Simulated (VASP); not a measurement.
# AlN in VASP: notebook

AlN is run at these levels: PBE; tasks: single point.

All numbers are computed with VASP 6.6.1; they aren't measurements. Logs are shortened: lines on timing, memory, paths and dates and some standing lists are left out, and cuts for length are marked.

## Step 1: The cell of the first run

The cell holds a slab with vacuum, 2 atoms: a = 3.283 Å, b = 3.283 Å, c = 28.000 Å, α = 90.00°, β = 90.00°, γ = 120.00°.

## Step 2: Single point, PBE

File INCAR:

```
SYSTEM = AlN
PREC = Accurate
ENCUT = 520
EDIFF = 1E-6
ISMEAR = 0
SIGMA = 0.02
LREAL = .False.
LASPH = .True.
NELM = 120
ALGO = Normal
ISIF = 2
LWAVE = .False.
LCHARG = .False.
LDIPOL = .True.
IDIPOL = 3
DIPOL = 0.5 0.5 0.500
GGA = PE
NBANDS = 11
GGA_COMPAT = .False.
NELMDL = -8
```

File KPOINTS:

```
regular mesh
0
Gamma
  9 9 1
  0 0 0
```

File POSCAR:

```
AlN
1.0
    3.2830000000      0.0000000000      0.0000000000
   -1.6415000000      2.8431614006      0.0000000000
    0.0000000000      0.0000000000     28.0000000000
Al N
1 1
Direct
    0.3333333333      0.6666666667      0.5051071429
    0.6666666667      0.3333333333      0.4948928571
```

Potentials or basis: VASP PAW PBE potentials, release 64 (Al, N).

Command:

```bash
$ cat potpaw_PBE.64/Al/POTCAR potpaw_PBE.64/N/POTCAR > POTCAR
$ mpirun -np 1 vasp_std > vasp.out
```

OUTCAR:

```text
SYSTEM = AlN
   PREC = Accurate
   ENCUT = 520
   EDIFF = 1E-6
   ISMEAR = 0
   LREAL = .False.
   LASPH = .True.
   NELM = 120
   ISIF = 2
   GGA = PE
   NELMDL = -8

 ion  position               nearest neighbor table
   1  0.333  0.667  0.505-   2 1.92   2 1.92   2 1.92
   2  0.667  0.333  0.495-   1 1.92   1 1.92   1 1.92

  LATTYP: Found a hexagonal cell.
 ALAT       =     3.2830000000
 C/A-ratio  =     8.5287846482

  Lattice vectors:

 A1 = (   3.2830000000,   0.0000000000,   0.0000000000)
 A2 = (  -1.6415000000,   2.8431614006,   0.0000000000)
 A3 = (   0.0000000000,   0.0000000000,  28.0000000000)

Analysis of symmetry for initial positions (statically):
=====================================================================
 Subroutine PRICEL returns:
 Original cell was already a primitive cell.

 Routine SETGRP: Setting up the symmetry group for a
 hexagonal supercell.

 Subroutine GETGRP returns: Found  6 space group operations
 (whereof  6 operations were pure point group operations)
 out of a pool of 24 trial point group operations.

The static configuration has the point symmetry C_3v.

Analysis of symmetry for dynamics (positions and initial velocities):
=====================================================================
 Subroutine PRICEL returns:
 Original cell was already a primitive cell.

 Routine SETGRP: Setting up the symmetry group for a
 hexagonal supercell.

 Subroutine GETGRP returns: Found  6 space group operations
 (whereof  6 operations were pure point group operations)
 out of a pool of 24 trial point group operations.

The dynamic configuration has the point symmetry C_3v.

 Subroutine INISYM returns: Found  6 space group operations
 (whereof  6 operations are pure point group operations),
 and found     1 'primitive' translations

----------------------------------------------------------------------------------------

                                     Primitive cell

  volume of cell :     261.3548

  direct lattice vectors                    reciprocal lattice vectors
     3.283000000  0.000000000  0.000000000     0.304599452  0.175860575  0.000000000
    -1.641500000  2.843161401  0.000000000     0.000000000  0.351721151  0.000000000
     0.000000000  0.000000000 28.000000000     0.000000000  0.000000000  0.035714286

  length of vectors
     3.283000000  3.283000000 28.000000000     0.351721151  0.351721151  0.035714286

  position of ions in fractional coordinates (direct lattice)
     0.333333333  0.666666667  0.505107143
     0.666666667  0.333333333  0.494892857

  ion indices of the primitive-cell ions
   primitive index   ion index
                 1           1
                 2           2

----------------------------------------------------------------------------------------

 KPOINTS: regular mesh

Automatic generation of k-mesh.
 Grid dimensions read from file:
 generate k-points for:    9    9    1

 Generating k-lattice:

  Cartesian coordinates                     Fractional coordinates (reciprocal lattice)
     0.033844384  0.019540064  0.000000000     0.111111111 -0.000000000  0.000000000
     0.000000000  0.039080128  0.000000000     0.000000000  0.111111111  0.000000000
     0.000000000  0.000000000  0.035714286     0.000000000  0.000000000  1.000000000

  Length of vectors
     0.039080128  0.039080128  0.035714286

  Shift w.r.t. Gamma in fractional coordinates (k-lattice)
     0.000000000  0.000000000  0.000000000

 Subroutine IBZKPT returns following result:
 ===========================================

 Found     12 irreducible k-points:

 Following reciprocal coordinates:
            Coordinates               Weight
  0.000000  0.000000  0.000000      1.000000
  0.111111 -0.000000  0.000000      6.000000
  0.222222 -0.000000  0.000000      6.000000
  0.333333 -0.000000  0.000000      6.000000
  0.444444 -0.000000  0.000000      6.000000
  0.111111  0.111111  0.000000      6.000000
  0.222222  0.111111  0.000000     12.000000
  0.333333  0.111111  0.000000     12.000000
  0.444444  0.111111  0.000000      6.000000
  0.222222  0.222222  0.000000      6.000000
  0.333333  0.222222  0.000000     12.000000
  0.333333  0.333333  0.000000      2.000000
   k-points           NKPTS =     12   k-points in BZ     NKDIM =     12   number of bands    NBANDS=     11
   number of dos      NEDOS =    301   number of ions     NIONS =      2
   total plane-waves  NPLWV = 120960
   dimension x,y,z NGX =    24 NGY =   24 NGZ =  210
   dimension x,y,z NGXF=    48 NGYF=   48 NGZF=  420
   ions per type =               1   1
   NGX,Y,Z   is equivalent  to a cutoff of  12.15, 12.15, 12.47 a.u.
   NGXF,Y,Z  is equivalent  to a cutoff of  24.31, 24.31, 24.94 a.u.
 SYSTEM =  AlN
   PREC   = accura    normal or accurate (medium, high low for compatibility)
   ISTART =      0    job   : 0-new  1-cont  2-samecut
   ICHARG =      2    charge: 1-file 2-atom 10-const
   ISPIN  =      1    spin polarized calculation?
   LNONCOLLINEAR =      F non collinear calculations
   LSORBIT =      F    spin-orbit coupling
   LASPH  =      T    aspherical Exc in radial PAW
   ENCUT  =  520.0 eV  38.22 Ry    6.18 a.u.   6.10  6.10 52.06*2*pi/ulx,y,z
   NELM   =    120;   NELMIN=  2; NELMDL= -8     # of ELM steps
   EDIFF  = 0.1E-05   stopping-criterion for ELM
   LREAL  =      F    real-space projection
   EDIFFG = 0.1E-04   stopping-criterion for IOM
   NSW    =      0    number of steps for IOM
   IBRION =     -1    ionic relax: 0-MD 1-quasi-New 2-CG
   NFREE  =      0    steps in history (QN), initial steepest desc. (CG)
   ISIF   =      2    stress and relaxation
   ISYM   =      2    0-nonsym 1-usesym 2-fastsym
   POTIM  = 0.5000    time-step for ionic-motion
   TEBEG  =    0.0;   TEEND  =   0.0 temperature during run
   PSTRESS=    0.0 pullay stress
   NELECT =       8.0000    total number of electrons
   NUPDOWN=      -1.0000    fix difference up-down
   EMIN   =  10.00;   EMAX   =-10.00  energy-range for DOS
   EFERMI =   0.00;   METHOD = LEGACY
   ISMEAR =     0;   SIGMA  =   0.02  broadening in eV -4-tet -1-fermi 0-gaus
   EFERMI_NEDOS =   21; number of points for ismear=-14 and -15
   IALGO  =     38    algorithm
   IMIX   =      4    mixing-type and parameters
     AMIX     =   0.40;   BMIX     =  1.00
     AMIX_MAG =   1.60;   BMIX_MAG =  1.00
  volume/ion in A,a.u.               =     130.68       881.85
  Fermi-wavevector in a.u.,A,eV,Ry     =   0.512108  0.967743  3.568187  0.262254
  Thomas-Fermi vector in A             =   1.525930
   LORBIT       =      0    0 simple, 1 ext, 2 COOP (PROOUT), +10 PAW based schemes
   GGA     = PE    functional components
   LHFCALC =     F    Hartree Fock is set to
   AEXX    =    0.0000 exact exchange contribution
   IVDW    =     0    specifies the selected vdW correction
   LEPSILON=     F    determine dielectric tensor
   LRPA    =     F    only Hartree local field effects (RPA)
 non-spin polarized calculation
 Gauss-broadening in eV      SIGMA  =   0.02
  energy-cutoff  :      520.00
  volume of cell :      261.35
 maximum number of plane-waves:      7088
   NGX = 13   NGY = 13   NGZ =105

 number of electron       7.9999999 magnetization

 dipolmoment           0.000000      0.000000     -0.088481 electrons x Angstroem

 Free energy of the ion-electron system (eV)
  ---------------------------------------------------
  ext. energy  EPLUGINS =         0.00000000
  ---------------------------------------------------
  free energy    TOTEN  =       -13.37224037 eV

  energy without entropy =      -13.37224037  energy(sigma->0) =      -13.37224037

 E-fermi :  -4.3539     XC(G=0):  -1.4902

 val. band max:       -4.4671536071   @ k =   0.3333   0.3333   0.0000
 cond. band min:      -2.3863873481   @ k =   0.0000   0.0000   0.0000
 fundamental gap:      2.0807662590
 Fermi energy:        -4.3538810476

 k-point     1 :       0.0000    0.0000    0.0000
  band No.  band energies     occupation
      1     -17.6922      2.00000
      2      -6.5957      2.00000
      3      -5.1402      2.00000
      4      -5.1402      2.00000
      5      -2.3864      0.00000
      6      -0.0640      0.00000
      7       0.4307      0.00000
      8       1.1160      0.00000
      9       1.5593      0.00000
     10       2.1414      0.00000
     11       2.2110      0.00000

 k-point     2 :       0.1111   -0.0000    0.0000
  band No.  band energies     occupation
      1     -17.5843      2.00000
      2      -6.4849      2.00000
      3      -5.7451      2.00000
      4      -5.2373      2.00000
      5      -1.9836      0.00000
      6       0.2193      0.00000
      7       0.6789      0.00000
      8       1.3249      0.00000
      9       1.7661      0.00000
     10       2.4001      0.00000
     11       2.4101      0.00000

 k-point     3 :       0.2222   -0.0000    0.0000
  band No.  band energies     occupation
      1     -17.2907      2.00000
      2      -7.1039      2.00000
      3      -5.9198      2.00000
      4      -5.4677      2.00000
      5      -1.2982      0.00000
      6       0.9587      0.00000
      7       1.3719      0.00000
      8       1.7953      0.00000
      9       2.3698      0.00000
     10       2.9401      0.00000
     11       3.0874      0.00000
[... 99 lines left out ...]
 k-point    11 :       0.3333    0.2222    0.0000
  band No.  band energies     occupation
      1     -16.5115      2.00000
      2      -8.5357      2.00000
      3      -7.0711      2.00000
      4      -4.6131      2.00000
      5      -0.0979      0.00000
      6       2.1427      0.00000
      7       3.3763      0.00000
      8       4.2651      0.00000
      9       4.7495      0.00000
     10       4.9784      0.00000
     11       5.3414      0.00000

 k-point    12 :       0.3333    0.3333    0.0000
  band No.  band energies     occupation
      1     -16.4344      2.00000
      2      -8.2475      2.00000
      3      -7.7130      2.00000
      4      -4.4672      2.00000
      5       0.0916      0.00000
      6       2.2357      0.00000
      7       3.6543      0.00000
      8       4.4443      0.00000
      9       5.2090      0.00000
     10       6.0998      0.00000
     11       6.1439      0.00000

------------------------ aborting loop because EDIFF is reached ----------------------------------------

 vacuum level on the upper side and lower side of the slab       (xc-potential included)        -0.851         0.832

  FORCE on cell =-STRESS in cart. coord.  units (eV):
  Direction    XX          YY          ZZ          XY          YZ          ZX
  --------------------------------------------------------------------------------------
  -------------------------------------------------------------------------------------
  Total       -4.6884329     -4.6884329     -0.5181557     -0.0000000      0.0000000      0.0000000
  in kB      -28.7413959    -28.7413959     -3.1764386     -0.0000000      0.0000000      0.0000000
  external PRESSURE =     -20.2197435 kB  Pullay stress =       0.0000000 kB

 VOLUME and BASIS-vectors are now :
 -----------------------------------------------------------------------------
  energy-cutoff  :      520.00
  volume of cell :      261.35
      direct lattice vectors                 reciprocal lattice vectors
     3.283000000  0.000000000  0.000000000     0.304599452  0.175860575  0.000000000
    -1.641500000  2.843161401  0.000000000     0.000000000  0.351721151  0.000000000
     0.000000000  0.000000000 28.000000000     0.000000000  0.000000000  0.035714286

 POSITION                                       TOTAL-FORCE (eV/Angst)
 -----------------------------------------------------------------------------------
     -0.00000      1.89544     14.14300         0.000000     -0.000000     -1.782783
      1.64150      0.94772     13.85700        -0.000000      0.000000      1.782783
 -----------------------------------------------------------------------------------
    total drift:                                0.000000     -0.000000     -0.000026

  FREE ENERGIE OF THE ION-ELECTRON SYSTEM (eV)
  ---------------------------------------------------
  free  energy   TOTEN  =       -13.3722403656 eV

  energy  without entropy=      -13.3722403656  energy(sigma->0) =      -13.37224037

 vacuum level on the upper side and lower side of the slab         0.067         1.803
```

It took 77 s on 1 thread of Intel Xeon (Emerald Rapids), shared host; peak memory 0.33 GiB.

What came out:

| Quantity | Value |
| --- | --- |
| Free energy | -13.3722 eV |
| Largest force | 1.783 eV/Å |
| Band gap on the k mesh | 2.08 eV (least direct gap 2.75 eV) |

Forces on the atoms (eV/Å):
```
Al   0.000  0.000 -1.783
N    0.000  0.000  1.783
```

Levels at points of the mesh, in eV from the valence-band top:
| k point | band 1 | band 2 | band 3 | band 4 | band 5 | band 6 | band 7 | band 8 |
| --- | --- | --- | --- | --- | --- | --- | --- | --- |
| (0.00, 0.00, 0.00) | -13.22 | -2.13 | -0.67 | -0.67 | 2.08 | 4.40 | 4.90 | 5.58 |

## Step 3: Single point, PBE

This run uses another cell than the first one.

File INCAR:

```
  PREC = Accurate
  ENCUT = 520
  EDIFF = 1E-6
  ISMEAR = 0
  SIGMA = 0.02
  LREAL = False
  LASPH = True
  NELM = 120
  ALGO = Normal
  ISIF = 2
  LWAVE = False
  LCHARG = False
  LDIPOL = True
  IDIPOL = 3
  DIPOL = 0.5 0.5 0.500
  GGA = PE
  NBANDS = 11
  GGA_COMPAT = False
  NELMDL = -8
```

File KPOINTS:

```
regular mesh
0
Gamma
  9 9 1
```

File POSCAR:

```
AlN
1.0
    3.2330000000      0.0000000000      0.0000000000
   -1.6165000000      2.7998601304      0.0000000000
    0.0000000000      0.0000000000     28.0000000000
Al N
1 1
Direct
    0.3333333333      0.6666666667      0.5178571429
    0.6666666667      0.3333333333      0.4821428571
```

Potentials or basis: VASP PAW PBE potentials, release 64 (Al, N).

Command:

```bash
$ cat potpaw_PBE.64/Al/POTCAR potpaw_PBE.64/N/POTCAR > POTCAR
$ mpirun -np 1 vasp_std > vasp.out
```

Wall time 66 s (1 thread of Intel Xeon 8481C, shared host); peak memory 0.34 GiB.

Results (log left out):

```yaml
Free_energy: -10.6745 eV
Largest_force: 5.921 eV/Å
Band_gap_on_the_k_mesh: zero (filled and empty bands touch)
```

Forces on the atoms (eV/Å):
```
Al   0.000  0.000 -5.921
N    0.000  0.000  5.921
```

Levels at points of the mesh, in eV from the Fermi level:
| k point | band 2 | band 3 | band 4 | band 5 | band 6 | band 7 |
| --- | --- | --- | --- | --- | --- | --- |
| (0.00, 0.00, 0.00) | -4.59 | -0.09 | 0.00 | 0.00 | 2.61 | 3.25 |

## Step 4: Single point, PBE

This run uses another cell than the first one.

File INCAR:

```
PREC = Accurate
ENCUT = 520
EDIFF = 1E-6
ISMEAR = 0
SIGMA = 0.02
LREAL = F
LASPH = T
NELM = 120
ALGO = Normal
ISIF = 2
LWAVE = F
LCHARG = F
LDIPOL = T
IDIPOL = 3
DIPOL = 0.5 0.5 0.500
GGA = PE
NBANDS = 11
GGA_COMPAT = F
NELMDL = -8
```

KPOINTS is that of step 3.

File POSCAR:

```
AlN
1.0
    3.0320000000      0.0000000000      0.0000000000
   -1.5160000000      2.6257890243      0.0000000000
    0.0000000000      0.0000000000     28.0000000000
Al N
1 1
Direct
    0.3333333333      0.6666666667      0.5127500000
    0.6666666667      0.3333333333      0.4872500000
```

Command:

```bash
$ cat potpaw_PBE.64/Al/POTCAR potpaw_PBE.64/N/POTCAR > POTCAR
$ mpirun -np 1 vasp_std > vasp.out
```

Run time: 66 s. Hardware: 1 thread of Intel Xeon 8481C, shared host; peak memory 0.33 GiB.

The run converged. Its results:

```yaml
Free_energy: -12.3833 eV
Largest_force: 4.184 eV/Å
Band_gap_on_the_k_mesh: 0.66 eV
```

Forces on the atoms (eV/Å):
```
Al   0.000  0.000 -4.184
N    0.000  0.000  4.184
```

Levels at points of the mesh, in eV from the valence-band top:
```csv
k point,band 2,band 3,band 4,band 5,band 6,band 7
"(0.00, 0.00, 0.00)",-3.90,0.00,0.00,0.66,3.22,3.76
```

Caveat: semilocal functionals underestimate gaps, and a narrow one can read as zero.

[end of part 1 of 2]
